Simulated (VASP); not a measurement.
# Cr2O3 (Pn-3m) in VASP: single point with PBE

Aim: the single point of Cr2O3 with PBE.

All numbers are computed with VASP 6.6.1; they aren't measurements. Logs are shortened: lines on timing, memory, paths and dates and some standing lists are left out, and cuts for length are marked.

### Step 1. The cell of the first run

Symmetry: Pn-3m, No. 224, cubic system. Conventional cell: a = 4.526 Å, b = 4.526 Å, c = 4.526 Å, α = 90.00°, β = 90.00°, γ = 90.00°. Within 2.6 Å of Cr (site symmetry -3m) lie 6 O at 1.96 Å. Within 2.6 Å of O (site symmetry -42m) lie 4 Cr at 1.96 Å and 4 O at 2.26 Å.

### Step 2. Single point, PBE

INCAR

```
SYSTEM = Cr2O3
ALGO = Normal ; EDIFF = 1E-6
ENCUT = 600 ; GGA = PE
GGA_COMPAT = .FALSE. ; ISIF = 2
ISMEAR = -1 ; KPAR = 4
LASPH = .TRUE. ; LCHARG = .FALSE.
LREAL = .FALSE. ; LWAVE = .FALSE.
NBANDS = 53 ; NELM = 120
PREC = Accurate ; SIGMA = 0.06122561905347299
```

KPOINTS

```
k-points
0
G
  24 24 24
  0 0 0
```

POSCAR

```
Cr2O3
1.0
    4.5255430676      0.0000000000      0.0000000000
    0.0000000000      4.5255430676      0.0000000000
    0.0000000000      0.0000000000      4.5255430676
Cr O
4 6
Direct
    0.2500000000      0.2500000000      0.2500000000
    0.7500000000      0.7500000000      0.2500000000
    0.7500000000      0.2500000000      0.7500000000
    0.2500000000      0.7500000000      0.7500000000
    0.5000000000      0.0000000000      0.0000000000
    0.0000000000      0.5000000000      0.0000000000
    0.0000000000      0.0000000000      0.5000000000
    0.5000000000      0.5000000000      0.0000000000
    0.5000000000      0.0000000000      0.5000000000
    0.0000000000      0.5000000000      0.5000000000
```

Potentials or basis: VASP PAW PBE potentials, release 64 (Cr_pv, O).

The run is started by

```bash
$ cat potpaw_PBE.64/Cr_pv/POTCAR potpaw_PBE.64/O/POTCAR > POTCAR
$ mpirun -np 4 vasp_std > vasp.out
```

OUTCAR:

```text
SYSTEM = Cr2O3
   EDIFF = 1E-6
   ENCUT = 600
   GGA = PE
   ISIF = 2
   ISMEAR = -1
   LASPH = .TRUE.
   LREAL = .FALSE.
   NELM = 120
   PREC = Accurate

 ion  position               nearest neighbor table
   1  0.250  0.250  0.250-   5 1.96   6 1.96   7 1.96   8 1.96   9 1.96  10 1.96
   2  0.750  0.750  0.250-   5 1.96   6 1.96   7 1.96   8 1.96   9 1.96  10 1.96
   3  0.750  0.250  0.750-   5 1.96   6 1.96   7 1.96   8 1.96   9 1.96  10 1.96
   4  0.250  0.750  0.750-   5 1.96   6 1.96   7 1.96   8 1.96   9 1.96  10 1.96
   5  0.500  0.000  0.000-   1 1.96   2 1.96   3 1.96   4 1.96
   6  0.000  0.500  0.000-   1 1.96   2 1.96   3 1.96   4 1.96
   7  0.000  0.000  0.500-   1 1.96   2 1.96   3 1.96   4 1.96
   8  0.500  0.500  0.000-   1 1.96   2 1.96   3 1.96   4 1.96
   9  0.500  0.000  0.500-   1 1.96   2 1.96   3 1.96   4 1.96
  10  0.000  0.500  0.500-   1 1.96   2 1.96   3 1.96   4 1.96

  LATTYP: Found a simple cubic cell.
 ALAT       =     4.5255430676

  Lattice vectors:

 A1 = (   4.5255430676,   0.0000000000,   0.0000000000)
 A2 = (   0.0000000000,   4.5255430676,   0.0000000000)
 A3 = (   0.0000000000,   0.0000000000,   4.5255430676)

Analysis of symmetry for initial positions (statically):
=====================================================================
 Subroutine PRICEL returns:
 Original cell was already a primitive cell.

 Routine SETGRP: Setting up the symmetry group for a
 simple cubic supercell.

 Subroutine GETGRP returns: Found 48 space group operations
 (whereof 24 operations were pure point group operations)
 out of a pool of 48 trial point group operations.

The static configuration has the point symmetry T_d .
 The point group associated with its full space group is O_h .

Analysis of symmetry for dynamics (positions and initial velocities):
=====================================================================
 Subroutine PRICEL returns:
 Original cell was already a primitive cell.

 Routine SETGRP: Setting up the symmetry group for a
 simple cubic supercell.

 Subroutine GETGRP returns: Found 48 space group operations
 (whereof 24 operations were pure point group operations)
 out of a pool of 48 trial point group operations.

The dynamic configuration has the point symmetry T_d .
 The point group associated with its full space group is O_h .

 Subroutine INISYM returns: Found 48 space group operations
 (whereof 24 operations are pure point group operations),
 and found     1 'primitive' translations

----------------------------------------------------------------------------------------

                                     Primitive cell

  volume of cell :      92.6856

  direct lattice vectors                    reciprocal lattice vectors
     4.525543068  0.000000000  0.000000000     0.220967956  0.000000000  0.000000000
     0.000000000  4.525543068  0.000000000     0.000000000  0.220967956  0.000000000
     0.000000000  0.000000000  4.525543068     0.000000000  0.000000000  0.220967956

  length of vectors
     4.525543068  4.525543068  4.525543068     0.220967956  0.220967956  0.220967956

  position of ions in fractional coordinates (direct lattice)
     0.250000000  0.250000000  0.250000000
     0.750000000  0.750000000  0.250000000
     0.750000000  0.250000000  0.750000000
     0.250000000  0.750000000  0.750000000
     0.500000000  0.000000000  0.000000000
     0.000000000  0.500000000  0.000000000
     0.000000000  0.000000000  0.500000000
     0.500000000  0.500000000  0.000000000
     0.500000000  0.000000000  0.500000000
     0.000000000  0.500000000  0.500000000

  ion indices of the primitive-cell ions
   primitive index   ion index
                 1           1
                 2           2
                 3           3
                 4           4
                 5           5
                 6           6
                 7           7
                 8           8
                 9           9
                10          10

----------------------------------------------------------------------------------------

 KPOINTS: k-points

Automatic generation of k-mesh.
 Grid dimensions read from file:
 generate k-points for:   24   24   24

 Generating k-lattice:

  Cartesian coordinates                     Fractional coordinates (reciprocal lattice)
     0.009206998  0.000000000  0.000000000     0.041666667  0.000000000  0.000000000
     0.000000000  0.009206998  0.000000000     0.000000000  0.041666667  0.000000000
     0.000000000  0.000000000  0.009206998     0.000000000  0.000000000  0.041666667

  Length of vectors
     0.009206998  0.009206998  0.009206998

  Shift w.r.t. Gamma in fractional coordinates (k-lattice)
     0.000000000  0.000000000  0.000000000

 Subroutine IBZKPT returns following result:
 ===========================================

 Found    455 irreducible k-points:

 Following reciprocal coordinates:
            Coordinates               Weight
  0.000000  0.000000  0.000000      1.000000
  0.041667  0.000000  0.000000      6.000000
  0.083333  0.000000  0.000000      6.000000
  0.125000  0.000000  0.000000      6.000000
  0.166667  0.000000  0.000000      6.000000
  0.208333  0.000000  0.000000      6.000000
[... 16 lines left out ...]
  0.416667  0.041667  0.000000     24.000000
  0.458333  0.041667  0.000000     24.000000
 [... further k-points ...]
   k-points           NKPTS =    455   k-points in BZ     NKDIM =    455   number of bands    NBANDS=     53
   number of dos      NEDOS =    301   number of ions     NIONS =     10
   total plane-waves  NPLWV =  46656
   dimension x,y,z NGX =    36 NGY =   36 NGZ =   36
   dimension x,y,z NGXF=    72 NGYF=   72 NGZF=   72
   ions per type =               4   6
   NGX,Y,Z   is equivalent  to a cutoff of  13.22, 13.22, 13.22 a.u.
   NGXF,Y,Z  is equivalent  to a cutoff of  26.45, 26.45, 26.45 a.u.
 SYSTEM =  Cr2O3
   PREC   = accura    normal or accurate (medium, high low for compatibility)
   ISTART =      0    job   : 0-new  1-cont  2-samecut
   ICHARG =      2    charge: 1-file 2-atom 10-const
   ISPIN  =      1    spin polarized calculation?
   LNONCOLLINEAR =      F non collinear calculations
   LSORBIT =      F    spin-orbit coupling
   LASPH  =      T    aspherical Exc in radial PAW
   ENCUT  =  600.0 eV  44.10 Ry    6.64 a.u.   9.04  9.04  9.04*2*pi/ulx,y,z
   NELM   =    120;   NELMIN=  2; NELMDL= -5     # of ELM steps
   EDIFF  = 0.1E-05   stopping-criterion for ELM
   LREAL  =      F    real-space projection
   EDIFFG = 0.1E-04   stopping-criterion for IOM
   NSW    =      0    number of steps for IOM
   IBRION =     -1    ionic relax: 0-MD 1-quasi-New 2-CG
   NFREE  =      0    steps in history (QN), initial steepest desc. (CG)
   ISIF   =      2    stress and relaxation
   ISYM   =      2    0-nonsym 1-usesym 2-fastsym
   POTIM  = 0.5000    time-step for ionic-motion
   TEBEG  =    0.0;   TEEND  =   0.0 temperature during run
   PSTRESS=    0.0 pullay stress
   NELECT =      84.0000    total number of electrons
   NUPDOWN=      -1.0000    fix difference up-down
   EMIN   =  10.00;   EMAX   =-10.00  energy-range for DOS
   EFERMI =   0.00;   METHOD = LEGACY
   ISMEAR =    -1;   SIGMA  =   0.06  broadening in eV -4-tet -1-fermi 0-gaus
   EFERMI_NEDOS =   21; number of points for ismear=-14 and -15
   IALGO  =     38    algorithm
   IMIX   =      4    mixing-type and parameters
     AMIX     =   0.40;   BMIX     =  1.00
     AMIX_MAG =   1.60;   BMIX_MAG =  1.00
  volume/ion in A,a.u.               =       9.27        62.55
  Fermi-wavevector in a.u.,A,eV,Ry     =   1.584275  2.993846 34.149632  2.509927
  Thomas-Fermi vector in A             =   2.683918
   LORBIT       =      0    0 simple, 1 ext, 2 COOP (PROOUT), +10 PAW based schemes
   GGA     = PE    functional components
   LHFCALC =     F    Hartree Fock is set to
   AEXX    =    0.0000 exact exchange contribution
   IVDW    =     0    specifies the selected vdW correction
   LEPSILON=     F    determine dielectric tensor
   LRPA    =     F    only Hartree local field effects (RPA)
 non-spin polarized calculation
  energy-cutoff  :      600.00
  volume of cell :       92.69
 maximum number of plane-waves:      3136
   NGX = 19   NGY = 19   NGZ = 19

 number of electron      83.9999986 magnetization

 Free energy of the ion-electron system (eV)
  ---------------------------------------------------
  ext. energy  EPLUGINS =         0.00000000
  ---------------------------------------------------
  free energy    TOTEN  =       -78.99755962 eV

  energy without entropy =      -78.68328536  energy(sigma->0) =      -78.84042249

 E-fermi :   8.0331     XC(G=0): -12.4440

 val. band max:        8.0328633163   @ k =   0.2917   0.2500   0.0833
 cond. band min:       8.0331705810   @ k =   0.3333   0.3333   0.1250
 fundamental gap:      0.0003072647
 Fermi energy:         8.0330876265

 k-point     1 :       0.0000    0.0000    0.0000
  band No.  band energies     occupation
      1     -35.8470      2.00000
      2     -35.8470      2.00000
      3     -35.7433      2.00000
      4     -35.7433      2.00000
      5     -35.7433      2.00000
      6     -35.7106      2.00000
[... 45 lines left out ...]
     52      10.9782      0.00000
     53      10.9782      0.00000

 k-point     2 :       0.0417    0.0000    0.0000
  band No.  band energies     occupation
      1     -35.8465      2.00000
      2     -35.8464      2.00000
      3     -35.7437      2.00000
      4     -35.7432      2.00000
      5     -35.7432      2.00000
      6     -35.7112      2.00000
[... 45 lines left out ...]
     52      10.9723      0.00000
     53      10.9780      0.00000
[... 1174 lines left out ...]
     52      10.9761      0.00000
     53      11.0296      0.00000

 k-point    24 :       0.4583    0.0417    0.0000
  band No.  band energies     occupation
      1     -35.8018      2.00000
      2     -35.7884      2.00000
      3     -35.7882      2.00000
      4     -35.7706      2.00000
      5     -35.7353      2.00000
      6     -35.7353      2.00000
[... 45 lines left out ...]
     52      10.9228      0.00000
     53      10.9944      0.00000

 [... further k-points ...]
[... 5 lines left out ...]
  --------------------------------------------------------------------------------------
  -------------------------------------------------------------------------------------
  Total        6.3325717      6.3325717      6.3325717     -0.0000000      0.0000000     -0.0000000
  in kB      109.4658350    109.4658350    109.4658350     -0.0000000      0.0000000     -0.0000000
  external PRESSURE =     109.4658350 kB  Pullay stress =       0.0000000 kB

 VOLUME and BASIS-vectors are now :
 -----------------------------------------------------------------------------
  energy-cutoff  :      600.00
  volume of cell :       92.69
      direct lattice vectors                 reciprocal lattice vectors
     4.525543068  0.000000000  0.000000000     0.220967956  0.000000000  0.000000000
     0.000000000  4.525543068  0.000000000     0.000000000  0.220967956  0.000000000
     0.000000000  0.000000000  4.525543068     0.000000000  0.000000000  0.220967956

 POSITION                                       TOTAL-FORCE (eV/Angst)
 -----------------------------------------------------------------------------------
      1.13139      1.13139      1.13139        -0.000000     -0.000000     -0.000000
      3.39416      3.39416      1.13139         0.000000     -0.000000      0.000000
      3.39416      1.13139      3.39416         0.000000      0.000000     -0.000000
      1.13139      3.39416      3.39416         0.000000     -0.000000      0.000000
      2.26277      0.00000      0.00000        -0.000000      0.000000     -0.000000
      0.00000      2.26277      0.00000         0.000000      0.000000     -0.000000
      0.00000      0.00000      2.26277        -0.000000      0.000000     -0.000000
      2.26277      2.26277      0.00000         0.000000      0.000000     -0.000000
      2.26277      0.00000      2.26277        -0.000000      0.000000      0.000000
      0.00000      2.26277      2.26277         0.000000      0.000000      0.000000
 -----------------------------------------------------------------------------------
    total drift:                               -0.000000      0.000000     -0.000000

  FREE ENERGIE OF THE ION-ELECTRON SYSTEM (eV)
  ---------------------------------------------------
  free  energy   TOTEN  =       -78.9975596176 eV

  energy  without entropy=      -78.6832853643  energy(sigma->0) =      -78.84042249
```

It took 4.6 min on 4 MPI ranks of Intel Xeon 6975P-C (Granite Rapids), shared host; peak memory 1.7 GiB.

What came out:

* Free energy: -78.9976 eV
* Pressure: 10.9 GPa
* Band gap on the k mesh: zero (band 42 reaches 8.08 eV, above the bottom of band 43 at 7.88 eV)

Caveat: the run has no spin polarisation; semilocal functionals often make such compounds metallic where correlation or magnetic order opens a gap, which also shifts bond lengths.
